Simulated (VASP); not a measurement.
# CaO (Fm-3m) in VASP: single point with r2SCAN+rVV10

Aim: the single point of CaO with r2SCAN+rVV10.

Program: VASP 6.6.1. These are calculated values, not measurements. Logs are shortened: lines on timing, memory, paths and dates and some standing lists are left out, and cuts for length are marked.

**1. The cell of the first run**

It takes space group Fm-3m (No. 225, cubic). The conventional cell has a = 4.781 Å, b = 4.781 Å, c = 4.781 Å, α = 90.00°, β = 90.00°, γ = 90.00°. Within 3.2 Å of Ca (site symmetry m-3m) lie 6 O at 2.39 Å. Within 3.2 Å of O (site symmetry m-3m) lie 6 Ca at 2.39 Å.

**2. Single point, r2SCAN+rVV10**

The input, POSCAR:

```
CaO
1.0
    0.0000000000      2.3903322869      2.3903322869
    2.3903322869      0.0000000000      2.3903322869
    2.3903322869      2.3903322869      0.0000000000
Ca O
1 1
Direct
    0.0000000000      0.0000000000      0.0000000000
    0.5000000000      0.5000000000      0.5000000000
```

The input, INCAR.step1:

```
SYSTEM = CaO
ALGO     = Normal         ! electronic algorithm
EDIFF    = 1E-5           ! SCF threshold, eV
ENCUT    = 660            ! plane-wave cutoff, eV
GGA      = PE             ! functional
GGA_COMPAT= .False.      
ISMEAR   = 0              ! smearing method
LASPH    = .True.         ! aspherical terms in the spheres
LCHARG   = .False.        ! write CHGCAR
LREAL    = .False.        ! projectors in reciprocal space
LWAVE    = .True.         ! write WAVECAR
NBANDS   = 15             ! bands
NELM     = 120            ! most SCF steps
PREC     = Accurate       ! precision mode
SIGMA    = 0.02           ! smearing width, eV
```

The input, INCAR.step2:

```
SYSTEM = CaO
ALGO     = Normal         ! electronic algorithm
BPARAM   = 11.95        
CPARAM   = 0.0093       
EDIFF    = 1E-6           ! SCF threshold, eV
ENCUT    = 660            ! plane-wave cutoff, eV
GGA_COMPAT= .False.      
ISIF     = 2              ! what is computed and relaxed
ISMEAR   = 0              ! smearing method
ISTART   = 1            
IVDW_NL  = 2            
LASPH    = .True.         ! aspherical terms in the spheres
LCHARG   = .False.        ! write CHGCAR
LMIXTAU  = .True.       
LREAL    = .False.        ! projectors in reciprocal space
LUSE_VDW = .True.       
LWAVE    = .False.        ! write WAVECAR
METAGGA  = R2SCAN         ! meta-GGA
NBANDS   = 15             ! bands
NELM     = 120            ! most SCF steps
PREC     = Accurate       ! precision mode
SIGMA    = 0.02           ! smearing width, eV
```

The input, KPOINTS:

```
k-points
0
Gamma
  8 8 8
  0 0 0
```

Potentials or basis: VASP PAW PBE potentials, release 64 (Ca_sv, O).

Command:

```
cat potpaw_PBE.64/Ca_sv/POTCAR potpaw_PBE.64/O/POTCAR > POTCAR
cp INCAR.step1 INCAR
mpirun -np 1 vasp_std > vasp.out
cp INCAR.step2 INCAR
mpirun -np 1 vasp_std > vasp.out
```

OUTCAR:

```text
SYSTEM = CaO
   BPARAM = 11.95
   EDIFF = 1E-6
   ENCUT = 660
   ISIF = 2
   ISMEAR = 0
   ISTART = 1
   IVDW_NL = 2
   LASPH = .True.
   LREAL = .False.
   METAGGA = R2SCAN
   NELM = 120
   PREC = Accurate

 ion  position               nearest neighbor table
   1  0.000  0.000  0.000-   2 2.39   2 2.39   2 2.39   2 2.39   2 2.39   2 2.39
   2  0.500  0.500  0.500-   1 2.39   1 2.39   1 2.39   1 2.39   1 2.39   1 2.39

  LATTYP: Found a face centered cubic cell.
 ALAT       =     4.7806645738

  Lattice vectors:

 A1 = (   0.0000000000,   2.3903322869,   2.3903322869)
 A2 = (   2.3903322869,   0.0000000000,   2.3903322869)
 A3 = (   2.3903322869,   2.3903322869,   0.0000000000)

Analysis of symmetry for initial positions (statically):
=====================================================================
 Subroutine PRICEL returns:
 Original cell was already a primitive cell.

 Routine SETGRP: Setting up the symmetry group for a
 face centered cubic supercell.

 Subroutine GETGRP returns: Found 48 space group operations
 (whereof 48 operations were pure point group operations)
 out of a pool of 48 trial point group operations.

The static configuration has the point symmetry O_h .

Analysis of symmetry for dynamics (positions and initial velocities):
=====================================================================
 Subroutine PRICEL returns:
 Original cell was already a primitive cell.

 Routine SETGRP: Setting up the symmetry group for a
 face centered cubic supercell.

 Subroutine GETGRP returns: Found 48 space group operations
 (whereof 48 operations were pure point group operations)
 out of a pool of 48 trial point group operations.

The dynamic configuration has the point symmetry O_h .

 Subroutine INISYM returns: Found 48 space group operations
 (whereof 48 operations are pure point group operations),
 and found     1 'primitive' translations

----------------------------------------------------------------------------------------

                                     Primitive cell

  volume of cell :      27.3152

  direct lattice vectors                    reciprocal lattice vectors
     0.000000000  2.390332287  2.390332287    -0.209175939  0.209175939  0.209175939
     2.390332287  0.000000000  2.390332287     0.209175939 -0.209175939  0.209175939
     2.390332287  2.390332287  0.000000000     0.209175939  0.209175939 -0.209175939

  length of vectors
[... 93 lines left out ...]
   NELECT =      16.0000    total number of electrons
   NUPDOWN=      -1.0000    fix difference up-down
   EMIN   =  10.00;   EMAX   =-10.00  energy-range for DOS
   EFERMI =   0.00;   METHOD = LEGACY
   ISMEAR =     0;   SIGMA  =   0.02  broadening in eV -4-tet -1-fermi 0-gaus
   EFERMI_NEDOS =   21; number of points for ismear=-14 and -15
   IALGO  =     38    algorithm
   IMIX   =      4    mixing-type and parameters
     AMIX     =   0.40;   BMIX     =  1.00
     AMIX_MAG =   1.60;   BMIX_MAG =  1.00
  volume/ion in A,a.u.               =      13.66        92.17
  Fermi-wavevector in a.u.,A,eV,Ry     =   1.369767  2.588483 25.528072  1.876260
  Thomas-Fermi vector in A             =   2.495613
   LORBIT       =      0    0 simple, 1 ext, 2 COOP (PROOUT), +10 PAW based schemes
   METAGGA = R2SCAN    functional components
   LHFCALC =     F    Hartree Fock is set to
   AEXX    =    0.0000 exact exchange contribution
   IVDW_NL    =     2    kernel type
   BPARAM     =11.9500
   IVDW    =     0    specifies the selected vdW correction
   LEPSILON=     F    determine dielectric tensor
   LRPA    =     F    only Hartree local field effects (RPA)
 non-spin polarized calculation
 Gauss-broadening in eV      SIGMA  =   0.02
  energy-cutoff  :      660.00
  volume of cell :       27.32
 maximum number of plane-waves:      1067
   NGX = 15   NGY = 15   NGZ = 15

 number of electron      15.9999997 magnetization

 Free energy of the ion-electron system (eV)
  ---------------------------------------------------
  ext. energy  EPLUGINS =         0.00000000
  ---------------------------------------------------
  free energy    TOTEN  =       -19.03951230 eV

  energy without entropy =      -19.03951230  energy(sigma->0) =      -19.03951230

 E-fermi :   2.3136     XC(G=0): -11.2142

 val. band max:        2.0841234370   @ k =   0.0000   0.0000   0.0000
 cond. band min:       6.2360487187   @ k =   0.5000   0.5000   0.0000
 fundamental gap:      4.1519252817
 Fermi energy:         2.3135513525

 k-point     1 :       0.0000    0.0000    0.0000
  band No.  band energies     occupation
      1     -36.8621      2.00000
      2     -16.7448      2.00000
      3     -16.7448      2.00000
      4     -16.7448      2.00000
      5     -14.4205      2.00000
      6       2.0841      2.00000
      7       2.0841      2.00000
      8       2.0841      2.00000
      9       7.5851      0.00000
     10       8.9733      0.00000
     11       8.9733      0.00000
     12       8.9733      0.00000
     13      10.6166      0.00000
     14      10.6166      0.00000
[... 401 lines left out ...]
      2     -17.7787      2.00000
      3     -16.9951      2.00000
      4     -16.8765      2.00000
      5     -13.3792      2.00000
      6       0.0211      2.00000
      7       0.9458      2.00000
      8       1.0067      2.00000
      9       9.5156      0.00000
     10       9.5994      0.00000
     11      11.6483      0.00000
     12      11.8894      0.00000
     13      13.2177      0.00000
     14      14.9605      0.00000
     15      17.1524      0.00000

 [... further k-points ...]

------------------------ aborting loop because EDIFF is reached ----------------------------------------

  FORCE on cell =-STRESS in cart. coord.  units (eV):
  Direction    XX          YY          ZZ          XY          YZ          ZX
  --------------------------------------------------------------------------------------
  -------------------------------------------------------------------------------------
  Total        0.1551206      0.1551206      0.1551206     -0.0000000      0.0000000     -0.0000000
  in kB        9.0986146      9.0986146      9.0986146     -0.0000000      0.0000000     -0.0000000
  external PRESSURE =       9.0986146 kB  Pullay stress =       0.0000000 kB

 VOLUME and BASIS-vectors are now :
 -----------------------------------------------------------------------------
  energy-cutoff  :      660.00
  volume of cell :       27.32
      direct lattice vectors                 reciprocal lattice vectors
     0.000000000  2.390332287  2.390332287    -0.209175939  0.209175939  0.209175939
     2.390332287  0.000000000  2.390332287     0.209175939 -0.209175939  0.209175939
     2.390332287  2.390332287  0.000000000     0.209175939  0.209175939 -0.209175939

 POSITION                                       TOTAL-FORCE (eV/Angst)
 -----------------------------------------------------------------------------------
      0.00000      0.00000      0.00000         0.000000      0.000000      0.000000
      2.39033      2.39033      2.39033        -0.000000     -0.000000     -0.000000
 -----------------------------------------------------------------------------------
    total drift:                                0.000000      0.000000      0.000000

  FREE ENERGIE OF THE ION-ELECTRON SYSTEM (eV)
  ---------------------------------------------------
  free  energy   TOTEN  =       -19.0395123040 eV

  energy  without entropy=      -19.0395123040  energy(sigma->0) =      -19.03951230
```

OUTCAR.step1:

```text
SYSTEM = CaO
   EDIFF = 1E-5
   ENCUT = 660
   GGA = PE
   ISMEAR = 0
   LASPH = .True.
   LREAL = .False.
[... 652 lines left out ...]
      0.00000      0.00000      0.00000        -0.000000     -0.000000     -0.000000
      2.39033      2.39033      2.39033         0.000000      0.000000      0.000000
 -----------------------------------------------------------------------------------
    total drift:                                0.000000      0.000000      0.000000

  FREE ENERGIE OF THE ION-ELECTRON SYSTEM (eV)
  ---------------------------------------------------
  free  energy   TOTEN  =       -12.7957340448 eV

  energy  without entropy=      -12.7957340448  energy(sigma->0) =      -12.79573404
```

OSZICAR.step1:

```text
N       E                     dE             d eps       ncg     rms          rms(c)
DAV:   1     0.136262083220E+03    0.13626E+03   -0.95626E+03   870   0.131E+03
DAV:   2    -0.858792532054E+01   -0.14485E+03   -0.13572E+03  1115   0.314E+02
DAV:   3    -0.143658051958E+02   -0.57779E+01   -0.57355E+01  1041   0.641E+01
DAV:   4    -0.145058353337E+02   -0.14003E+00   -0.13995E+00  1229   0.872E+00
DAV:   5    -0.145081576141E+02   -0.23223E-02   -0.23223E-02  1012   0.101E+00    0.856E+00
DAV:   6    -0.128697256984E+02    0.16384E+01   -0.50277E+00   955   0.221E+01    0.354E+00
DAV:   7    -0.127999468615E+02    0.69779E-01   -0.40007E-01   982   0.668E+00    0.180E+00
DAV:   8    -0.127967614513E+02    0.31854E-02   -0.76476E-02  1115   0.300E+00    0.432E-01
DAV:   9    -0.127951045716E+02    0.16569E-02   -0.47623E-03   884   0.592E-01    0.110E-01
DAV:  10    -0.127957565135E+02   -0.65194E-03   -0.72247E-04  1045   0.244E-01    0.403E-02
DAV:  11    -0.127957338424E+02    0.22671E-04   -0.50567E-05  1102   0.837E-02    0.742E-03
DAV:  12    -0.127957340448E+02   -0.20244E-06   -0.71326E-06   789   0.253E-02
   1 F= -.12795734E+02 E0= -.12795734E+02  d E =-.137539E-28
```

Run time: 95 s. Hardware: 1 thread of Intel Xeon 8481C, shared host; peak memory 0.27 GiB.

Results:

| Quantity | Value |
| --- | --- |
| Free energy | -19.0395 eV |
| Pressure | 0.9 GPa |
| Band gap on the k mesh | 4.15 eV (least direct gap 4.52 eV) |

Caveat: the PAW data sets were made with another functional, which shifts forces and pressure a little. A k mesh can miss the band edges.
